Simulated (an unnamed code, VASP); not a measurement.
**MgSe in VASP and in the unnamed code**

File INCAR:

```
  ALGO = Normal
  EDIFF = 1E-6
  ENCUT = 600
  GGA = PE
  GGA_COMPAT = False
  ISIF = 2
  ISMEAR = -1
  LASPH = True
  LCHARG = False
  LREAL = False
  LWAVE = False
  NBANDS = 11
  NELM = 120
  PREC = Accurate
  SIGMA = 0.02
```

File KPOINTS:

```
k-points
0
Gamma
  8 8 8
```

File POSCAR:

```
MgSe
1.0
    0.0000000000      2.7362756103      2.7362756103
    2.7362756103      0.0000000000      2.7362756103
    2.7362756103      2.7362756103      0.0000000000
Mg Se
1 1
Direct
    0.0000000000      0.0000000000      0.0000000000
    0.5000000000      0.5000000000      0.5000000000
```

Input for the unnamed code:

```yaml
crystal:
  lattice:
    - [0.0, 2.7362756103, 2.7362756103]
    - [2.7362756103, 0.0, 2.7362756103]
    - [2.7362756103, 2.7362756103, 0.0]
  atoms:
    - { symbol: Mg, position: [0.0, 0.0, 0.0] }
    - { symbol: Se, position: [0.5, 0.5, 0.5] }
kpoints:
  mp_grid: { grid: [8, 8, 8] }
  band_path:
    path:
      - [0.0, 0.0, 0.0]
      - [0.5, 0.0, 0.5]
      - [0.625, 0.25, 0.625]
      - [0.375, 0.375, 0.75]
      - [0.5, 0.5, 0.5]
      - [0.5, 0.25, 0.75]
      - [0.0, 0.5, 0.5]
    npoints: 1
hamiltonian:
  xc: pbe
scf:
  occupations: { method: fermi_dirac, width: 0.02 }
  n_extra_bands: 4
output:
  forces: true
  stress: true
  eigenvalues: true
```

Alike in both runs: task single point; functional PBE; k mesh 8 × 8 × 8; occupations fermi-dirac, width 0.02 eV; no spin polarisation.

|  | VASP | unnamed code |
| --- | --- | --- |
| version | VASP 6.6.1 | unnamed code |
| potentials or method | VASP PAW PBE potentials, release 64 (Mg, Se) | plane waves, PAW |
| plane-wave cutoff (eV) | 600 | 420 |
| valence electrons in the cell | 8 | 26 |

```tsv
	VASP	unnamed code	unnamed code less VASP
gap on the k mesh at the Fermi level (eV)	1.78	1.80	+0.023
pressure (GPa)	1.1	1.2	+0.12
```

The functional is the same, so the differences come from potentials, cutoffs and numerics. VASP's potentials hold 8 valence electrons a cell and the unnamed code's 26, so a difference there can come from the potentials and not from the codes.

Time and hardware:

- unnamed code: 0.54 s of wall time on 4 threads of an Arm Neoverse V2, started by `dft run input.yaml --threads 4 --pin off --max-ram 4608MiB --backend cpu --events-out ev --progress --plain --runs-dir out`.

Each time is that of a single run on a shared host, so it is rough. A run may also have computed things that aren't shown. The unnamed code was a development build. These times show the scale of the cost.
